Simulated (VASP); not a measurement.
# Pt (Fm-3m) in VASP: a series of runs

The runs below take Pt through single point, relaxation of cell and atoms, with PBE.

Program: VASP 6.6.1. These are calculated values, not measurements. Logs are shortened: lines on timing, memory, paths and dates and some standing lists are left out, and cuts for length are marked.

## 1. The cell of the first run

The structure is cubic, space group Fm-3m (No. 225). The conventional cell has a = 3.968 Å, b = 3.968 Å, c = 3.968 Å, α = 90.00°, β = 90.00°, γ = 90.00°. Within 3.7 Å of Pt (site symmetry m-3m) lie 12 Pt at 2.81 Å.

## 2. Single point, PBE

The input, INCAR:

```
SYSTEM = Pt
PREC     = Accurate       ! precision mode
ENCUT    = 500            ! plane-wave cutoff, eV
EDIFF    = 1E-6           ! SCF threshold, eV
ISMEAR   = 0              ! smearing method
SIGMA    = 0.1            ! smearing width, eV
LREAL    = .FALSE.        ! projectors in reciprocal space
LASPH    = .TRUE.         ! aspherical terms in the spheres
NELM     = 120            ! most SCF steps
ALGO     = Normal         ! electronic algorithm
ISIF     = 2              ! what is computed and relaxed
LWAVE    = .FALSE.        ! write WAVECAR
LCHARG   = .FALSE.        ! write CHGCAR
GGA      = PE             ! functional
NBANDS   = 11             ! bands
GGA_COMPAT= .FALSE.
```

The input, KPOINTS:

```
Automatic mesh
0
G
  8 8 8
  0 0 0
```

The input, POSCAR:

```
Pt
1.0
    0.0000000000      1.9837741109      1.9837741109
    1.9837741109      0.0000000000      1.9837741109
    1.9837741109      1.9837741109      0.0000000000
Pt
1
Direct
    0.0000000000      0.0000000000      0.0000000000
```

Potentials or basis: VASP PAW PBE potentials, release 64 (Pt).

Launch:

```console
$ cat potpaw_PBE.64/Pt/POTCAR > POTCAR
$ mpirun -np 1 vasp_std > vasp.out
```

OUTCAR:

```text
SYSTEM = Pt
   PREC = Accurate
   ENCUT = 500
   EDIFF = 1E-6
   ISMEAR = 0
   LREAL = .FALSE.
   LASPH = .TRUE.
   NELM = 120
   ISIF = 2
   GGA = PE

 ion  position               nearest neighbor table
   1  0.000  0.000  0.000-

  LATTYP: Found a face centered cubic cell.
 ALAT       =     3.9675482218

  Lattice vectors:

 A1 = (   0.0000000000,   1.9837741109,   1.9837741109)
 A2 = (   1.9837741109,   0.0000000000,   1.9837741109)
 A3 = (   1.9837741109,   1.9837741109,   0.0000000000)

Analysis of symmetry for initial positions (statically):
=====================================================================
 Subroutine PRICEL returns:
 Original cell was already a primitive cell.

 Routine SETGRP: Setting up the symmetry group for a
 face centered cubic supercell.

 Subroutine GETGRP returns: Found 48 space group operations
 (whereof 48 operations were pure point group operations)
 out of a pool of 48 trial point group operations.

The static configuration has the point symmetry O_h .

Analysis of symmetry for dynamics (positions and initial velocities):
=====================================================================
 Subroutine PRICEL returns:
 Original cell was already a primitive cell.

 Routine SETGRP: Setting up the symmetry group for a
 face centered cubic supercell.

 Subroutine GETGRP returns: Found 48 space group operations
 (whereof 48 operations were pure point group operations)
 out of a pool of 48 trial point group operations.

The dynamic configuration has the point symmetry O_h .

 Subroutine INISYM returns: Found 48 space group operations
 (whereof 48 operations are pure point group operations),
 and found     1 'primitive' translations

----------------------------------------------------------------------------------------

                                     Primitive cell

  volume of cell :      15.6137

  direct lattice vectors                    reciprocal lattice vectors
     0.000000000  1.983774111  1.983774111    -0.252044826  0.252044826  0.252044826
     1.983774111  0.000000000  1.983774111     0.252044826 -0.252044826  0.252044826
     1.983774111  1.983774111  0.000000000     0.252044826  0.252044826 -0.252044826

  length of vectors
     2.805480252  2.805480252  2.805480252     0.436554444  0.436554444  0.436554444

  position of ions in fractional coordinates (direct lattice)
     0.000000000  0.000000000  0.000000000

  ion indices of the primitive-cell ions
   primitive index   ion index
                 1           1

----------------------------------------------------------------------------------------

 KPOINTS: Automatic mesh

Automatic generation of k-mesh.
 Grid dimensions read from file:
 generate k-points for:    8    8    8

 Generating k-lattice:

  Cartesian coordinates                     Fractional coordinates (reciprocal lattice)
    -0.031505603  0.031505603  0.031505603     0.125000000  0.000000000  0.000000000
     0.031505603 -0.031505603  0.031505603     0.000000000  0.125000000  0.000000000
     0.031505603  0.031505603 -0.031505603     0.000000000  0.000000000  0.125000000

  Length of vectors
     0.054569305  0.054569305  0.054569305

  Shift w.r.t. Gamma in fractional coordinates (k-lattice)
     0.000000000  0.000000000  0.000000000

 Subroutine IBZKPT returns following result:
 ===========================================

 Found     29 irreducible k-points:

 Following reciprocal coordinates:
            Coordinates               Weight
  0.000000  0.000000  0.000000      1.000000
  0.125000  0.000000  0.000000      8.000000
  0.250000  0.000000  0.000000      8.000000
  0.375000  0.000000  0.000000      8.000000
  0.500000  0.000000  0.000000      4.000000
  0.125000  0.125000  0.000000      6.000000
[... 16 lines left out ...]
  0.500000  0.250000  0.125000     48.000000
 -0.375000  0.250000  0.125000     24.000000
 [... further k-points ...]
   k-points           NKPTS =     29   k-points in BZ     NKDIM =     29   number of bands    NBANDS=     11
   number of dos      NEDOS =    301   number of ions     NIONS =      1
   total plane-waves  NPLWV =   8000
   dimension x,y,z NGX =    20 NGY =   20 NGZ =   20
   dimension x,y,z NGXF=    40 NGYF=   40 NGZF=   40
   ions per type =               1
   NGX,Y,Z   is equivalent  to a cutoff of  11.85, 11.85, 11.85 a.u.
   NGXF,Y,Z  is equivalent  to a cutoff of  23.70, 23.70, 23.70 a.u.
 SYSTEM =  Pt
   PREC   = accura    normal or accurate (medium, high low for compatibility)
   ISTART =      0    job   : 0-new  1-cont  2-samecut
   ICHARG =      2    charge: 1-file 2-atom 10-const
   ISPIN  =      1    spin polarized calculation?
   LNONCOLLINEAR =      F non collinear calculations
   LSORBIT =      F    spin-orbit coupling
   LASPH  =      T    aspherical Exc in radial PAW
   ENCUT  =  500.0 eV  36.75 Ry    6.06 a.u.   5.12  5.12  5.12*2*pi/ulx,y,z
   NELM   =    120;   NELMIN=  2; NELMDL= -5     # of ELM steps
   EDIFF  = 0.1E-05   stopping-criterion for ELM
   LREAL  =      F    real-space projection
   EDIFFG = 0.1E-04   stopping-criterion for IOM
   NSW    =      0    number of steps for IOM
   IBRION =     -1    ionic relax: 0-MD 1-quasi-New 2-CG
   NFREE  =      0    steps in history (QN), initial steepest desc. (CG)
   ISIF   =      2    stress and relaxation
   ISYM   =      2    0-nonsym 1-usesym 2-fastsym
   POTIM  = 0.5000    time-step for ionic-motion
   TEBEG  =    0.0;   TEEND  =   0.0 temperature during run
   PSTRESS=    0.0 pullay stress
   NELECT =      10.0000    total number of electrons
   NUPDOWN=      -1.0000    fix difference up-down
   EMIN   =  10.00;   EMAX   =-10.00  energy-range for DOS
   EFERMI =   0.00;   METHOD = LEGACY
   ISMEAR =     0;   SIGMA  =   0.10  broadening in eV -4-tet -1-fermi 0-gaus
   EFERMI_NEDOS =   21; number of points for ismear=-14 and -15
   IALGO  =     38    algorithm
   IMIX   =      4    mixing-type and parameters
     AMIX     =   0.40;   BMIX     =  1.00
     AMIX_MAG =   1.60;   BMIX_MAG =  1.00
  volume/ion in A,a.u.               =      15.61       105.37
  Fermi-wavevector in a.u.,A,eV,Ry     =   1.411148  2.666683 27.093814  1.991339
  Thomas-Fermi vector in A             =   2.533029
   LORBIT       =      0    0 simple, 1 ext, 2 COOP (PROOUT), +10 PAW based schemes
   GGA     = PE    functional components
   LHFCALC =     F    Hartree Fock is set to
   AEXX    =    0.0000 exact exchange contribution
   IVDW    =     0    specifies the selected vdW correction
   LEPSILON=     F    determine dielectric tensor
   LRPA    =     F    only Hartree local field effects (RPA)
 non-spin polarized calculation
 Gauss-broadening in eV      SIGMA  =   0.10
  energy-cutoff  :      500.00
  volume of cell :       15.61
 maximum number of plane-waves:       415
   NGX = 11   NGY = 11   NGZ = 11

 number of electron      10.0000002 magnetization

 Free energy of the ion-electron system (eV)
  ---------------------------------------------------
  ext. energy  EPLUGINS =         0.00000000
  ---------------------------------------------------
  free energy    TOTEN  =        -6.08654043 eV

  energy without entropy =       -6.07700770  energy(sigma->0) =       -6.08177406

 E-fermi :  10.5359     XC(G=0): -13.2903

 val. band max:       10.4051550978   @ k =  -0.3750   0.3750   0.0000
 cond. band min:      10.5440238057   @ k =  -0.2500   0.1250   0.0000
 fundamental gap:      0.1388687079
 Fermi energy:        10.5358923587

 k-point     1 :       0.0000    0.0000    0.0000
  band No.  band energies     occupation
      1       0.7780      2.00000
      2       6.9987      2.00000
      3       6.9987      2.00000
      4       6.9987      2.00000
      5       9.0273      2.00000
      6       9.0273      2.00000
      7      25.3452      0.00000
      8      30.1127      0.00000
      9      30.1127      0.00000
     10      30.1127      0.00000
     11      35.3403      0.00000

 k-point     2 :       0.1250    0.0000    0.0000
  band No.  band energies     occupation
      1       1.3689      2.00000
      2       6.7730      2.00000
      3       7.2067      2.00000
      4       7.2067      2.00000
      5       8.9351      2.00000
      6       8.9351      2.00000
      7      26.1736      0.00000
      8      27.6555      0.00000
      9      30.9937      0.00000
     10      30.9937      0.00000
     11      36.3795      0.00000

 k-point     3 :       0.2500    0.0000    0.0000
  band No.  band energies     occupation
      1       2.7685      2.00000
      2       6.6775      2.00000
      3       7.3534      2.00000
      4       7.3534      2.00000
      5       9.2008      2.00000
      6       9.2008      2.00000
      7      23.7091      0.00000
      8      26.9286      0.00000
      9      32.8597      0.00000
     10      32.8597      0.00000
     11      33.8399      0.00000

 k-point     4 :       0.3750    0.0000    0.0000
  band No.  band energies     occupation
      1       3.5700      2.00000
      2       7.0904      2.00000
      3       7.0904      2.00000
      4       8.2787      2.00000
      5      10.1015      2.00000
      6      10.1015      2.00000
      7      19.1222      0.00000
      8      25.5534      0.00000
      9      30.6849      0.00000
     10      30.6849      0.00000
     11      36.6696      0.00000
[... 239 lines left out ...]
 k-point    22 :       0.3750    0.2500    0.1250
  band No.  band energies     occupation
      1       4.0124      2.00000
      2       5.7576      2.00000
      3       6.9926      2.00000
      4       8.5702      2.00000
      5       8.6536      2.00000
      6      10.5911      0.43464
      7      23.8779      0.00000
      8      25.9916      0.00000
      9      28.3618      0.00000
     10      30.6867      0.00000
     11      34.3151      0.00000

 k-point    23 :       0.5000    0.2500    0.1250
  band No.  band energies     occupation
      1       4.8265      2.00000
      2       6.2360      2.00000
      3       6.5007      2.00000
      4       8.2949      2.00000
      5       9.8782      2.00000
      6      12.4328      0.00000
      7      19.6426      0.00000
      8      24.6923      0.00000
      9      26.6335      0.00000
     10      30.7943      0.00000
     11      34.6197      0.00000

 k-point    24 :      -0.3750    0.2500    0.1250
  band No.  band energies     occupation
      1       4.8532      2.00000
      2       6.0415      2.00000
      3       7.3367      2.00000
      4       8.0450      2.00000
      5      10.3882      1.96326
      6      14.9299      0.00000
      7      15.8970      0.00000
      8      24.9980      0.00000
      9      25.4899      0.00000
     10      29.5763      0.00000
     11      36.4174      0.00000

 [... further k-points ...]

------------------------ aborting loop because EDIFF is reached ----------------------------------------

  FORCE on cell =-STRESS in cart. coord.  units (eV):
  Direction    XX          YY          ZZ          XY          YZ          ZX
  --------------------------------------------------------------------------------------
  -------------------------------------------------------------------------------------
  Total       -0.0651092     -0.0651092     -0.0651092      0.0000000      0.0000000      0.0000000
  in kB       -6.6810734     -6.6810734     -6.6810734      0.0000000      0.0000000      0.0000000
  external PRESSURE =      -6.6810734 kB  Pullay stress =       0.0000000 kB

 VOLUME and BASIS-vectors are now :
 -----------------------------------------------------------------------------
  energy-cutoff  :      500.00
  volume of cell :       15.61
      direct lattice vectors                 reciprocal lattice vectors
     0.000000000  1.983774111  1.983774111    -0.252044826  0.252044826  0.252044826
     1.983774111  0.000000000  1.983774111     0.252044826 -0.252044826  0.252044826
     1.983774111  1.983774111  0.000000000     0.252044826  0.252044826 -0.252044826

 POSITION                                       TOTAL-FORCE (eV/Angst)
 -----------------------------------------------------------------------------------
      0.00000      0.00000      0.00000         0.000000      0.000000      0.000000
 -----------------------------------------------------------------------------------
    total drift:                               -0.000000      0.000000      0.000000

  FREE ENERGIE OF THE ION-ELECTRON SYSTEM (eV)
  ---------------------------------------------------
  free  energy   TOTEN  =        -6.0865404258 eV

  energy  without entropy=       -6.0770077020  energy(sigma->0) =       -6.08177406
```

It took 2.7 s on 1 thread of Intel Xeon 8481C, shared host; peak memory 0.13 GiB.

What came out:

```yaml
Free_energy: -6.0865 eV
Pressure: -0.7 GPa
Band_gap_on_the_k_mesh: zero (bands 5 and 6 overlap by 2.09 eV)
```

Caveat: spin-orbit coupling is left out, which moves the levels of the heavy elements.

## 3. Relaxation of cell and atoms, PBE

The input, INCAR:

```
SYSTEM = Pt
  PREC = Accurate
  ENCUT = 500
  EDIFF = 1E-7
  ISMEAR = 0
  SIGMA = 0.1
  LREAL = .False.
  LASPH = .True.
  NELM = 120
  ALGO = Normal
  ISIF = 3
  LWAVE = .False.
  LCHARG = .False.
  GGA = PE
  IBRION = 2
  NSW = 100
  EDIFFG = -0.002
  GGA_COMPAT = .False.
  NELMIN = 4
```

The input, KPOINTS:

```
regular mesh
0
Gamma
  18 18 18
  0 0 0
```

POSCAR is that of step 2.

Potentials or basis: VASP PAW PBE potentials, release 64 (Pt).

Launch:

```console
$ cat potpaw_PBE.64/Pt/POTCAR > POTCAR
$ mpirun -np 1 vasp_std > vasp.out
```

Run time: 18 s. Hardware: 1 thread of Intel Xeon 8481C, shared host; peak memory 0.14 GiB.

It converged, with:

```
Free energy             : -6.1000 eV
Pressure after relaxing : 0.0 GPa
Band gap on the k mesh  : zero (bands 5 and 6 overlap by 2.10 eV)
```

Final structure:
```
CELL_PARAMETERS angstrom
0.00000 1.98377 1.98377
1.98377 0.00000 1.98377
1.98377 1.98377 0.00000
ATOMIC_POSITIONS crystal
Pt 0.00000 0.00000 0.00000
```

Levels at points of the mesh, in eV from the Fermi level:
| k point | band 3 | band 4 | band 5 | band 6 | band 7 | band 8 |
| --- | --- | --- | --- | --- | --- | --- |
| (0.00, 0.00, 0.00) | -3.58 | -3.58 | -1.55 | -1.55 | 14.73 | 19.50 |
| (0.50, 0.00, 0.00) | -3.64 | -0.33 | 0.03 | 0.03 | 5.58 | 14.29 |
| (0.50, 0.50, 0.00) | 0.00 | 0.45 | 0.45 | 1.85 | 8.51 | 11.28 |

Caveat: spin-orbit coupling is left out, which moves the levels of the heavy elements.

The gap in the log of VASP goes by the Fermi energy; the results here count the filled bands.